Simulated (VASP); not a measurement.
Here is a VASP 6.6.1 calculation.

Contents of INCAR:

```
SYSTEM = Ni
  PREC = Accurate
  ENCUT = 520
  EDIFF = 1E-6
  ISMEAR = -1
  SIGMA = 0.1
  LREAL = .False.
  LASPH = .True.
  NELM = 100
  ALGO = Normal
  ISIF = 2
  LWAVE = .False.
  LCHARG = .False.
  GGA = PE
  NBANDS = 17
```

KPOINTS

```
Automatic mesh
0
Gamma
  11 11 11
  0 0 0
```

POSCAR

```
Ni
1.0
    0.0000000000      2.5484876138      2.5484876138
    2.5484876138      0.0000000000      2.5484876138
    2.5484876138      2.5484876138      0.0000000000
Ni
2
Direct
    0.1250000000      0.1250000000      0.1250000000
    0.8750000000      0.8750000000      0.8750000000
```

Potentials or basis: VASP PAW PBE potentials, release 64 (Ni).

The run is started by

```console
$ cat potpaw_PBE.64/Ni/POTCAR > POTCAR
$ mpirun -np 1 vasp_std > vasp.out
```

**Question.** Predict the band gap on the k mesh.

**Answer.** Zero (band 10 reaches 4.60 eV, above the bottom of band 11 at 4.31 eV).

**Question.** What does it give for the pressure?

**Answer.** 0.0 GPa.

Caveat: the run has no spin polarisation. Spin polarisation is off, so any magnetic state and its effect on volume and gap are missing.

Timing: the PBE single point behind this (2 atoms in its input) took 27 s on one MPI rank of Intel Xeon Platinum 8259CL (Skylake/Cascade Lake). The host was shared with other jobs, which can slow a run.
